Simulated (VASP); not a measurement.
# Mg (P6_3/mmc) in VASP: notebook

Mg is run at these levels: r2SCAN; tasks: single point.

Everything below comes from runs of VASP 6.6.1. Logs are shortened: lines on timing, memory, paths and dates and some standing lists are left out, and cuts for length are marked.

## Step 1: The cell of the first run

The structure is hexagonal, space group P6_3/mmc (No. 194). Conventional cell: a = 3.179 Å, b = 3.179 Å, c = 5.157 Å, α = 90.00°, β = 90.00°, γ = 120.00°. Mg (site symmetry -6m2) has 12 Mg at 3.17 to 3.18 Å within 4.2 Å.

## Step 2: Single point, r2SCAN

The input, POSCAR:

```
Mg
1.0
    3.1792646675      0.0000000000      0.0000000000
   -1.5896323337      2.7533239674      0.0000000000
    0.0000000000      0.0000000000      5.1568903974
Mg
2
Direct
    0.3333333333      0.6666666667      0.2500000000
    0.6666666667      0.3333333333      0.7500000000
```

The input, INCAR.step1:

```
  ALGO = Normal
  EDIFF = 1E-4
  ENCUT = 520
  GGA = PE
  ISMEAR = 1
  LASPH = T
  LCHARG = F
  LREAL = F
  LWAVE = T
  NBANDS = 9
  NELM = 100
  PREC = Accurate
  SIGMA = 0.03
```

The input, INCAR.step2:

```
  ALGO = Normal
  EDIFF = 1E-7
  ENCUT = 520
  ISIF = 2
  ISMEAR = 1
  ISTART = 1
  LASPH = T
  LCHARG = F
  LMIXTAU = T
  LREAL = F
  LWAVE = F
  METAGGA = R2SCAN
  NBANDS = 9
  NELM = 100
  PREC = Accurate
  SIGMA = 0.03
```

The input, KPOINTS:

```
k-points
0
Gamma
  11 11 6
```

Potentials or basis: VASP PAW PBE potentials, release 64 (Mg).

Launch:

```sh
cat potpaw_PBE.64/Mg/POTCAR > POTCAR
cp INCAR.step1 INCAR
mpirun -np 1 vasp_std > vasp.out
cp INCAR.step2 INCAR
mpirun -np 1 vasp_std > vasp.out
```

OUTCAR:

```text
EDIFF = 1E-7
   ENCUT = 520
   ISIF = 2
   ISMEAR = 1
   ISTART = 1
   LASPH = T
   LREAL = F
   METAGGA = R2SCAN
   NELM = 100
   PREC = Accurate

 ion  position               nearest neighbor table
   1  0.333  0.667  0.250-   2 3.17   2 3.17   2 3.17   2 3.17   2 3.17   2 3.17
   2  0.667  0.333  0.750-   1 3.17   1 3.17   1 3.17   1 3.17   1 3.17   1 3.17

  LATTYP: Found a hexagonal cell.
 ALAT       =     3.1792646675
 C/A-ratio  =     1.6220387218

  Lattice vectors:

 A1 = (   3.1792646675,   0.0000000000,   0.0000000000)
 A2 = (  -1.5896323337,   2.7533239674,   0.0000000000)
 A3 = (   0.0000000000,   0.0000000000,   5.1568903974)

Analysis of symmetry for initial positions (statically):
=====================================================================
 Subroutine PRICEL returns:
 Original cell was already a primitive cell.

 Routine SETGRP: Setting up the symmetry group for a
 hexagonal supercell.

 Subroutine GETGRP returns: Found 24 space group operations
 (whereof 12 operations were pure point group operations)
 out of a pool of 24 trial point group operations.

The static configuration has the point symmetry D_3d.
 The point group associated with its full space group is D_6h.

Analysis of symmetry for dynamics (positions and initial velocities):
=====================================================================
 Subroutine PRICEL returns:
 Original cell was already a primitive cell.

 Routine SETGRP: Setting up the symmetry group for a
 hexagonal supercell.

 Subroutine GETGRP returns: Found 24 space group operations
 (whereof 12 operations were pure point group operations)
 out of a pool of 24 trial point group operations.

The dynamic configuration has the point symmetry D_3d.
 The point group associated with its full space group is D_6h.

 Subroutine INISYM returns: Found 24 space group operations
 (whereof 12 operations are pure point group operations),
 and found     1 'primitive' translations

----------------------------------------------------------------------------------------

                                     Primitive cell

  volume of cell :      45.1411

  direct lattice vectors                    reciprocal lattice vectors
     3.179264668  0.000000000  0.000000000     0.314538142  0.181598681  0.000000000
    -1.589632334  2.753323967  0.000000000     0.000000000  0.363197361  0.000000000
     0.000000000  0.000000000  5.156890397     0.000000000  0.000000000  0.193915310

  length of vectors
     3.179264668  3.179264667  5.156890397     0.363197361  0.363197361  0.193915310

  position of ions in fractional coordinates (direct lattice)
     0.333333333  0.666666667  0.250000000
     0.666666667  0.333333333  0.750000000

  ion indices of the primitive-cell ions
   primitive index   ion index
                 1           1
                 2           2

----------------------------------------------------------------------------------------

 KPOINTS: k-points

Automatic generation of k-mesh.
 Grid dimensions read from file:
 generate k-points for:   11   11    6

 Generating k-lattice:

  Cartesian coordinates                     Fractional coordinates (reciprocal lattice)
     0.028594377  0.016508971  0.000000000     0.090909091  0.000000000  0.000000000
     0.000000000  0.033017942  0.000000000     0.000000000  0.090909091  0.000000000
     0.000000000  0.000000000  0.032319218     0.000000000  0.000000000  0.166666667

  Length of vectors
     0.033017942  0.033017942  0.032319218

  Shift w.r.t. Gamma in fractional coordinates (k-lattice)
     0.000000000  0.000000000  0.000000000

 Subroutine IBZKPT returns following result:
 ===========================================

 Found     64 irreducible k-points:

 Following reciprocal coordinates:
            Coordinates               Weight
  0.000000  0.000000  0.000000      1.000000
  0.090909 -0.000000  0.000000      6.000000
  0.181818 -0.000000  0.000000      6.000000
  0.272727 -0.000000  0.000000      6.000000
  0.363636 -0.000000  0.000000      6.000000
  0.454545 -0.000000  0.000000      6.000000
[... 16 lines left out ...]
  0.090909  0.090909  0.166667     12.000000
  0.181818  0.090909  0.166667     24.000000
 [... further k-points ...]
   k-points           NKPTS =     64   k-points in BZ     NKDIM =     64   number of bands    NBANDS=      9
   number of dos      NEDOS =    301   number of ions     NIONS =      2
   total plane-waves  NPLWV =  23040
   dimension x,y,z NGX =    24 NGY =   24 NGZ =   40
   dimension x,y,z NGXF=    48 NGYF=   48 NGZF=   80
   ions per type =               2
   NGX,Y,Z   is equivalent  to a cutoff of  12.55, 12.55, 12.90 a.u.
   NGXF,Y,Z  is equivalent  to a cutoff of  25.10, 25.10, 25.79 a.u.
 SYSTEM =  unknown system
   PREC   = accura    normal or accurate (medium, high low for compatibility)
   ISTART =      1    job   : 0-new  1-cont  2-samecut
   ICHARG =      0    charge: 1-file 2-atom 10-const
   ISPIN  =      1    spin polarized calculation?
   LNONCOLLINEAR =      F non collinear calculations
   LSORBIT =      F    spin-orbit coupling
   LASPH  =      T    aspherical Exc in radial PAW
   ENCUT  =  520.0 eV  38.22 Ry    6.18 a.u.   5.91  5.91  9.59*2*pi/ulx,y,z
   NELM   =    100;   NELMIN=  2; NELMDL=  0     # of ELM steps
   EDIFF  = 0.1E-06   stopping-criterion for ELM
   LREAL  =      F    real-space projection
   EDIFFG = 0.1E-05   stopping-criterion for IOM
   NSW    =      0    number of steps for IOM
   IBRION =     -1    ionic relax: 0-MD 1-quasi-New 2-CG
   NFREE  =      0    steps in history (QN), initial steepest desc. (CG)
   ISIF   =      2    stress and relaxation
   ISYM   =      2    0-nonsym 1-usesym 2-fastsym
   POTIM  = 0.5000    time-step for ionic-motion
   TEBEG  =    0.0;   TEEND  =   0.0 temperature during run
   PSTRESS=    0.0 pullay stress
   NELECT =       4.0000    total number of electrons
   NUPDOWN=      -1.0000    fix difference up-down
   EMIN   =  10.00;   EMAX   =-10.00  energy-range for DOS
   EFERMI =   0.00;   METHOD = LEGACY
   ISMEAR =     1;   SIGMA  =   0.03  broadening in eV -4-tet -1-fermi 0-gaus
   EFERMI_NEDOS =   21; number of points for ismear=-14 and -15
   IALGO  =     38    algorithm
   IMIX   =      4    mixing-type and parameters
     AMIX     =   0.40;   BMIX     =  1.00
     AMIX_MAG =   1.60;   BMIX_MAG =  1.00
  volume/ion in A,a.u.               =      22.57       152.31
  Fermi-wavevector in a.u.,A,eV,Ry     =   0.729857  1.379229  7.247696  0.532691
  Thomas-Fermi vector in A             =   1.821682
   LORBIT       =      0    0 simple, 1 ext, 2 COOP (PROOUT), +10 PAW based schemes
   METAGGA = R2SCAN    functional components
   LHFCALC =     F    Hartree Fock is set to
   AEXX    =    0.0000 exact exchange contribution
   IVDW    =     0    specifies the selected vdW correction
   LEPSILON=     F    determine dielectric tensor
   LRPA    =     F    only Hartree local field effects (RPA)
 non-spin polarized calculation
 Methfessel and Paxton  Order N= 1 SIGMA  =   0.03
  energy-cutoff  :      520.00
  volume of cell :       45.14
 maximum number of plane-waves:      1232
 NGX is ok and might be reduce to    24

 number of electron       4.0000000 magnetization

 Free energy of the ion-electron system (eV)
  ---------------------------------------------------
  ext. energy  EPLUGINS =         0.00000000
  ---------------------------------------------------
  free energy    TOTEN  =        -8.31605934 eV

  energy without entropy =       -8.31605233  energy(sigma->0) =       -8.31605700

 E-fermi :   2.6936     XC(G=0):  -9.0946

 val. band max:        2.6752846782   @ k =   0.1818   0.0909   0.0000
 cond. band min:       2.7457422877   @ k =   0.1818   0.1818   0.0000
 fundamental gap:      0.0704576095
 Fermi energy:         2.6936325133

 k-point     1 :       0.0000    0.0000    0.0000
  band No.  band energies     occupation
      1      -4.7296      2.00000
      2       0.8031      2.00000
      3       1.5521      2.00000
      4      14.5285      0.00000
      5      14.5285      0.00000
      6      14.7188      0.00000
      7      14.7188      0.00000
      8      15.4461      0.00000
      9      17.3543      0.00000

 k-point     2 :       0.0909   -0.0000    0.0000
  band No.  band energies     occupation
      1      -4.5545      2.00000
      2       0.9648      2.00000
      3       1.7183      2.00000
      4      11.8482      0.00000
      5      13.1677      0.00000
      6      14.0026      0.00000
      7      16.2846      0.00000
      8      16.4475      0.00000
      9      16.8698      0.00000

 k-point     3 :       0.1818   -0.0000    0.0000
  band No.  band energies     occupation
      1      -4.0311      2.00000
      2       1.4499      2.00000
      3       2.2066      2.00000
      4       8.9129      0.00000
      5      11.9983      0.00000
      6      12.5119      0.00000
      7      13.9453      0.00000
      8      15.3512      0.00000
      9      16.8330      0.00000

 k-point     4 :       0.2727   -0.0000    0.0000
  band No.  band energies     occupation
      1      -3.1650      2.00000
      2       2.2595      2.00000
      3       2.9583     -0.00000
      4       6.2687      0.00000
      5      10.9111      0.00000
      6      11.1206      0.00000
      7      11.2136      0.00000
      8      13.6875      0.00000
      9      15.8442      0.00000
[... 205 lines left out ...]
 k-point    22 :       0.4545   -0.0000    0.1667
  band No.  band energies     occupation
      1      -0.2927      2.00000
      2       1.4912      2.00000
      3       3.6174      0.00000
      4       5.3366      0.00000
      5       7.3602      0.00000
      6       8.9131      0.00000
      7      10.3845      0.00000
      8      12.2998      0.00000
      9      13.7347      0.00000

 k-point    23 :       0.0909    0.0909    0.1667
  band No.  band energies     occupation
      1      -4.0384      2.00000
      2      -0.1292      2.00000
      3       3.7482      0.00000
      4      10.3833      0.00000
      5      10.8359      0.00000
      6      13.8402      0.00000
      7      14.1437      0.00000
      8      14.7640      0.00000
      9      16.2772      0.00000

 k-point    24 :       0.1818    0.0909    0.1667
  band No.  band energies     occupation
      1      -3.3448      2.00000
      2       0.5322      2.00000
      3       4.3441      0.00000
      4       7.7857      0.00000
      5       9.4854      0.00000
      6      11.4828      0.00000
      7      13.0707      0.00000
      8      14.5006      0.00000
      9      15.1614      0.00000

 [... further k-points ...]

------------------------ aborting loop because EDIFF is reached ----------------------------------------

  FORCE on cell =-STRESS in cart. coord.  units (eV):
  Direction    XX          YY          ZZ          XY          YZ          ZX
  --------------------------------------------------------------------------------------
  -------------------------------------------------------------------------------------
  Total       -0.0723798     -0.0723798     -0.0648866     -0.0000000      0.0000000      0.0000000
  in kB       -2.5689507     -2.5689507     -2.3029995     -0.0000000      0.0000000      0.0000000
  external PRESSURE =      -2.4803003 kB  Pullay stress =       0.0000000 kB

 VOLUME and BASIS-vectors are now :
 -----------------------------------------------------------------------------
  energy-cutoff  :      520.00
  volume of cell :       45.14
      direct lattice vectors                 reciprocal lattice vectors
     3.179264668  0.000000000  0.000000000     0.314538142  0.181598681  0.000000000
    -1.589632334  2.753323967  0.000000000     0.000000000  0.363197361  0.000000000
     0.000000000  0.000000000  5.156890397     0.000000000  0.000000000  0.193915310

 POSITION                                       TOTAL-FORCE (eV/Angst)
 -----------------------------------------------------------------------------------
     -0.00000      1.83555      1.28922         0.000000     -0.000000      0.000000
      1.58963      0.91777      3.86767        -0.000000      0.000000      0.000000
 -----------------------------------------------------------------------------------
    total drift:                                0.000000     -0.000000      0.000000

  FREE ENERGIE OF THE ION-ELECTRON SYSTEM (eV)
  ---------------------------------------------------
  free  energy   TOTEN  =        -8.3160593375 eV

  energy  without entropy=       -8.3160523288  energy(sigma->0) =       -8.31605700
```

Wall time 60 s (1 thread of Intel Xeon 8481C, shared host); peak memory 0.18 GiB.

Results:

| Item | Value |
| --- | --- |
| Free energy | -8.3161 eV |
| Pressure | -0.2 GPa |
| Band gap on the k mesh | zero (bands 2 and 3 overlap by 2.07 eV) |

Caveat: the PAW data sets were made with another functional, which shifts forces and pressure a little.

## Step 3: Single point, r2SCAN

POSCAR is that of step 2.

The input, INCAR.step1:

```
SYSTEM = Mg
  PREC = Accurate
  ENCUT = 520
  ISMEAR = -1
  SIGMA = 1.0
  LREAL = .False.
  LASPH = .True.
  NELM = 80
  NBANDS = 9
  GGA = PE
  ALGO = Normal
  EDIFF = 1E-4
  LWAVE = .True.
  LCHARG = .False.
```

The input, INCAR.step2:

```
SYSTEM = Mg
  PREC = Accurate
  ENCUT = 520
  EDIFF = 1E-6
  ISMEAR = -1
  SIGMA = 1.0
  LREAL = .False.
  LASPH = .True.
  NELM = 80
  ALGO = Normal
  ISIF = 2
  LWAVE = .False.
  LCHARG = .True.
  METAGGA = R2SCAN
  LMIXTAU = .True.
  LELF = .True.
  LVHAR = .True.
  NBANDS = 9
  ISTART = 1
```

The input, KPOINTS:

```
regular mesh
0
Gamma
  11 11 6
  0 0 0
```

Potentials or basis: VASP PAW PBE potentials, release 64 (Mg).

Launch:

```sh
cat potpaw_PBE.64/Mg/POTCAR > POTCAR
cp INCAR.step1 INCAR
mpirun -np 1 vasp_std > vasp.out
cp INCAR.step2 INCAR
mpirun -np 1 vasp_std > vasp.out
```

It took 24 s on 1 thread of Intel Xeon 8481C, shared host; peak memory 0.18 GiB.

The run converged. Its results:

- Free energy: -9.5908 eV
- Pressure: 2.6 GPa
- Band gap on the k mesh: zero (bands 2 and 3 overlap by 2.06 eV)

Stress tensor (GPa, compression positive):
```
2.53 0.00 0.00
0.00 2.53 0.00
0.00 0.00 2.71
```

Levels at points of the mesh, in eV from the Fermi level:
```
           k point  band 1  band 2  band 3  band 4  band 5
(0.00, 0.00, 0.00)   -7.36   -1.82   -1.06   11.93   11.93
(0.00, 0.00, 0.50)   -5.85   -5.85    5.59    5.59   12.70
```

Caveat: so wide a smearing shifts energies and pressures; the PAW data sets were made with another functional, which shifts forces and pressure a little.

The gap in the log of VASP goes by the Fermi energy; the results here count the filled bands.